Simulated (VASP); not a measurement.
The system is GdO.

```
Gd O
1.0
     3.27503    0.00000    0.00000
    -1.63752    2.83626    0.00000
     0.00000    0.00000    3.18839
Gd O
1 1
Direct
  0.66667 0.33333 0.50000
  0.00000 0.00000 0.00000
```

| Quantity | Value |
| --- | --- |
| Program | VASP 6.6.1 |
| Task | relaxation of cell and atoms |
| Functional | PBE |
| Potentials or basis | VASP PAW PBE potentials, release 64 (Gd, O) |
| Cutoff | 600 eV |
| k mesh | 6 × 6 × 6 |
| Occupations | gaussian, width 0.1 eV |
| Spin | collinear spin, ferromagnetic start |
| Starting moments | [7.0, 0.0] μB |

At the start: pressure 4.4 GPa; volume 14.81 Å³/atom.

Q: Where does the relaxation end?

A: Over 4 steps the energy falls by 8.9 meV/atom and the volume is 15.37 Å³/atom (+3.8 %); space group P-6m2 (No. 187, to 0.05 Å); moment 7.57 μB per cell.

Step by step:
| step | energy change (eV) | largest force (eV/Å) | pressure (GPa) | volume (Å³) |
| --- | --- | --- | --- | --- |
| 1 | 0.0000 | 0.0000 | 4.45 | 29.62 |
| 2 | -0.0128 | 0.0000 | -2.32 | 31.41 |
| 3 | -0.0172 | 0.0000 | -0.18 | 30.79 |
| 4 | -0.0178 | 0.0000 | -0.05 | 30.75 |

Final structure:
```cif
data_structure
_symmetry_space_group_name_H-M 'P 1'
_symmetry_Int_Tables_number 1
_cell_length_a 3.3320
_cell_length_b 3.3320
_cell_length_c 3.1977
_cell_angle_alpha 90.000
_cell_angle_beta 90.000
_cell_angle_gamma 120.000
_cell_volume 30.75
loop_
_atom_site_label
_atom_site_type_symbol
_atom_site_fract_x
_atom_site_fract_y
_atom_site_fract_z
_atom_site_occupancy
Gd1 Gd 0.66667 0.33333 0.50000 1
O1 O 0.00000 0.00000 0.00000 1
```

Caveat: the k points lie up to 0.36 Å⁻¹ apart in the final cell; a cell with one magnetic atom can't hold antiferromagnetic order, which such compounds often take; without U or exact exchange the f levels are misplaced, which can close gaps and shift moments and volumes.

The PBE cell relaxation behind this (2 atoms in its input) needed 9.5 min (wall time) on one MPI rank of AMD EPYC 7R13. The command was `mpirun -np 1 vasp_std > vasp.out`. The host was shared with other jobs.
